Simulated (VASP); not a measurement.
# Sn2TeO3 (P4/mmm) in VASP: single point with PBE

Aim: the single point of Sn2TeO3 with PBE.

Everything below comes from runs of VASP 6.6.1. Logs are shortened: lines on timing, memory, paths and dates and some standing lists are left out, and cuts for length are marked.

## 1. The cell of the first run

It takes space group P4/mmm (No. 123, tetragonal). The conventional cell has a = 3.938 Å, b = 3.938 Å, c = 8.433 Å, α = 90.00°, β = 90.00°, γ = 90.00°. Within 3.7 Å of Sn (site symmetry 4/mmm) lie 4 Te at 2.78 Å and 8 O at 3.44 Å. Sn (site symmetry 4/mmm) has 12 O at 2.78 to 3.54 Å within 3.7 Å. Te (site symmetry 4/mmm) has 2 O at 2.02 Å and 4 Sn at 2.78 Å within 2.8 Å. O (site symmetry 4mm) has 1 Te at 2.02 Å and 1 O at 2.19 Å within 2.7 Å. O (site symmetry 4/mmm) has 2 O at 2.19 Å and 4 Sn at 2.78 Å within 2.9 Å.

The cell was generated, and may not be a known phase.

## 2. Single point, PBE

The input, INCAR:

```
PREC = Accurate ; ENCUT = 600
EDIFF = 1E-6 ; ISMEAR = 0
SIGMA = 0.15 ; LREAL = F
LASPH = T ; NELM = 120
ALGO = Normal ; ISIF = 2
LWAVE = F ; LCHARG = T
GGA = PE ; LELF = T
LVHAR = T ; NBANDS = 35
GGA_COMPAT = F
```

The input, KPOINTS:

```
Automatic mesh
0
Gamma
  3 3 2
```

The input, POSCAR:

```
Sn2TeO3
1.0
    3.9376603507      0.0000000000      0.0000000000
    0.0000000000      3.9376603507      0.0000000000
    0.0000000000      0.0000000000      8.4327405275
Sn Te O
2 1 3
Direct
    0.5000000000      0.5000000000      0.5000000000
    0.5000000000      0.5000000000      0.0000000000
    0.0000000000      0.0000000000      0.5000000000
    0.0000000000      0.0000000000      0.7399561268
    0.0000000000      0.0000000000      0.2600438732
    0.0000000000      0.0000000000      0.0000000000
```

Potentials or basis: VASP PAW PBE potentials, release 64 (Sn_d, Te, O).

On the command line:

```bash
$ cat potpaw_PBE.64/Sn_d/POTCAR potpaw_PBE.64/Te/POTCAR potpaw_PBE.64/O/POTCAR > POTCAR
$ mpirun -np 1 vasp_std > vasp.out
```

OUTCAR:

```text
PREC = Accurate
   ENCUT = 600
   EDIFF = 1E-6
   ISMEAR = 0
   LREAL = F
   LASPH = T
   NELM = 120
   ISIF = 2
   GGA = PE

 ion  position               nearest neighbor table
   1  0.500  0.500  0.500-   3 2.78   3 2.78   3 2.78   3 2.78
   2  0.500  0.500  0.000-   6 2.78   6 2.78   6 2.78   6 2.78
   3  0.000  0.000  0.500-   4 2.02   5 2.02   1 2.78   1 2.78   1 2.78   1 2.78
   4  0.000  0.000  0.740-   3 2.02
   5  0.000  0.000  0.260-   3 2.02
   6  0.000  0.000  0.000-   2 2.78   2 2.78   2 2.78   2 2.78

  LATTYP: Found a simple tetragonal cell.
 ALAT       =     3.9376603507
 C/A-ratio  =     2.1415611750

  Lattice vectors:

 A1 = (   3.9376603507,   0.0000000000,   0.0000000000)
 A2 = (   0.0000000000,   3.9376603507,   0.0000000000)
 A3 = (   0.0000000000,   0.0000000000,   8.4327405275)

Analysis of symmetry for initial positions (statically):
=====================================================================
 Subroutine PRICEL returns:
 Original cell was already a primitive cell.

 Routine SETGRP: Setting up the symmetry group for a
 simple tetragonal supercell.

 Subroutine GETGRP returns: Found 16 space group operations
 (whereof 16 operations were pure point group operations)
 out of a pool of 16 trial point group operations.

The static configuration has the point symmetry D_4h.

Analysis of symmetry for dynamics (positions and initial velocities):
=====================================================================
 Subroutine PRICEL returns:
 Original cell was already a primitive cell.

 Routine SETGRP: Setting up the symmetry group for a
 simple tetragonal supercell.

 Subroutine GETGRP returns: Found 16 space group operations
 (whereof 16 operations were pure point group operations)
 out of a pool of 16 trial point group operations.

The dynamic configuration has the point symmetry D_4h.

 Subroutine INISYM returns: Found 16 space group operations
 (whereof 16 operations are pure point group operations),
 and found     1 'primitive' translations

----------------------------------------------------------------------------------------

                                     Primitive cell

  volume of cell :     130.7511

  direct lattice vectors                    reciprocal lattice vectors
     3.937660351  0.000000000  0.000000000     0.253957912  0.000000000  0.000000000
     0.000000000  3.937660351  0.000000000     0.000000000  0.253957912  0.000000000
     0.000000000  0.000000000  8.432740528     0.000000000  0.000000000  0.118585411

  length of vectors
[... 77 lines left out ...]
   ISIF   =      2    stress and relaxation
   ISYM   =      2    0-nonsym 1-usesym 2-fastsym
   POTIM  = 0.5000    time-step for ionic-motion
   TEBEG  =    0.0;   TEEND  =   0.0 temperature during run
   PSTRESS=    0.0 pullay stress
   NELECT =      52.0000    total number of electrons
   NUPDOWN=      -1.0000    fix difference up-down
   EMIN   =  10.00;   EMAX   =-10.00  energy-range for DOS
   EFERMI =   0.00;   METHOD = LEGACY
   ISMEAR =     0;   SIGMA  =   0.15  broadening in eV -4-tet -1-fermi 0-gaus
   EFERMI_NEDOS =   21; number of points for ismear=-14 and -15
   IALGO  =     38    algorithm
   IMIX   =      4    mixing-type and parameters
     AMIX     =   0.40;   BMIX     =  1.00
     AMIX_MAG =   1.60;   BMIX_MAG =  1.00
  volume/ion in A,a.u.               =      21.79       147.06
  Fermi-wavevector in a.u.,A,eV,Ry     =   1.203910  2.275061 19.720291  1.449400
  Thomas-Fermi vector in A             =   2.339651
   LORBIT       =      0    0 simple, 1 ext, 2 COOP (PROOUT), +10 PAW based schemes
   GGA     = PE    functional components
   LHFCALC =     F    Hartree Fock is set to
   AEXX    =    0.0000 exact exchange contribution
   IVDW    =     0    specifies the selected vdW correction
   LEPSILON=     F    determine dielectric tensor
   LRPA    =     F    only Hartree local field effects (RPA)
 non-spin polarized calculation
 Gauss-broadening in eV      SIGMA  =   0.15
  energy-cutoff  :      600.00
  volume of cell :      130.75
 maximum number of plane-waves:      4383
 NGX is ok and might be reduce to    32

 number of electron      51.9999981 magnetization

 Free energy of the ion-electron system (eV)
  ---------------------------------------------------
  ext. energy  EPLUGINS =         0.00000000
  ---------------------------------------------------
  free energy    TOTEN  =       -24.16632155 eV

  energy without entropy =      -24.11112871  energy(sigma->0) =      -24.13872513

 E-fermi :   4.2390     XC(G=0):  -9.2002

 val. band max:        4.1146951202   @ k =   0.3333   0.0000   0.5000
 cond. band min:       4.2415894239   @ k =   0.3333   0.0000   0.5000
 fundamental gap:      0.1268943037
 Fermi energy:         4.2390315885

 k-point     1 :       0.0000    0.0000    0.0000
  band No.  band energies     occupation
      1     -17.7725      2.00000
      2     -17.6692      2.00000
      3     -17.6692      2.00000
      4     -17.6397      2.00000
      5     -17.6192      2.00000
      6     -17.5221      2.00000
[... 217 lines left out ...]
     34      11.2759      0.00000
     35      11.6226      0.00000

------------------------ aborting loop because EDIFF is reached ----------------------------------------

  FORCE on cell =-STRESS in cart. coord.  units (eV):
  Direction    XX          YY          ZZ          XY          YZ          ZX
  --------------------------------------------------------------------------------------
  -------------------------------------------------------------------------------------
  Total        0.0902399      0.0902399     -0.0471915      0.0000000      0.0000000      0.0000000
  in kB        1.1057679      1.1057679     -0.5782684      0.0000000      0.0000000      0.0000000
  external PRESSURE =       0.5444225 kB  Pullay stress =       0.0000000 kB

 VOLUME and BASIS-vectors are now :
 -----------------------------------------------------------------------------
  energy-cutoff  :      600.00
  volume of cell :      130.75
      direct lattice vectors                 reciprocal lattice vectors
     3.937660351  0.000000000  0.000000000     0.253957912  0.000000000  0.000000000
     0.000000000  3.937660351  0.000000000     0.000000000  0.253957912  0.000000000
     0.000000000  0.000000000  8.432740528     0.000000000  0.000000000  0.118585411

 POSITION                                       TOTAL-FORCE (eV/Angst)
 -----------------------------------------------------------------------------------
      1.96883      1.96883      4.21637         0.000000      0.000000      0.000000
      1.96883      1.96883      0.00000         0.000000      0.000000      0.000000
      0.00000      0.00000      4.21637         0.000000      0.000000      0.000000
      0.00000      0.00000      6.23986        -0.000000      0.000000     -0.007599
      0.00000      0.00000      2.19288         0.000000      0.000000      0.007599
      0.00000      0.00000      0.00000         0.000000      0.000000      0.000000
 -----------------------------------------------------------------------------------
    total drift:                                0.000000     -0.000000     -0.000000

  FREE ENERGIE OF THE ION-ELECTRON SYSTEM (eV)
  ---------------------------------------------------
  free  energy   TOTEN  =       -24.1663215458 eV

  energy  without entropy=      -24.1111287089  energy(sigma->0) =      -24.13872513
```

Wall time 38 s (1 thread of Intel Xeon Platinum 8259CL at 2.50GHz (Skylake/Cascade Lake), shared host); peak memory 0.26 GiB.

What came out:

```
Free energy            : -24.1663 eV
Pressure               : 0.1 GPa
Largest force          : 0.008 eV/Å
Band gap on the k mesh : zero (bands 26 and 27 overlap by 0.26 eV)
```

Forces in eV/Å, atoms in the order of the input:
```
Sn   0.000  0.000  0.000
Sn   0.000  0.000  0.000
Te   0.000  0.000  0.000
O    0.000  0.000 -0.008
O    0.000  0.000  0.008
O    0.000  0.000  0.000
```

Stress tensor (GPa, compression positive):
```
 0.11  0.00  0.00
 0.00  0.11  0.00
 0.00  0.00 -0.06
```

Levels at points of the mesh, in eV from the Fermi level:
```
           k point  band 24  band 25  band 26  band 27  band 28  band 29
(0.00, 0.00, 0.00)    -1.50    -0.26    -0.26     0.08     0.54     2.37
(0.00, 0.00, 0.50)    -1.05    -0.48    -0.48    -0.13     0.96     1.88
```

Caveat: the k points lie up to 0.53 Å⁻¹ apart; semilocal functionals underestimate gaps, and a narrow one can read as zero; spin-orbit coupling is left out, which moves the levels of the heavy elements.

The gap in the log of VASP goes by the Fermi energy; the results here count the filled bands.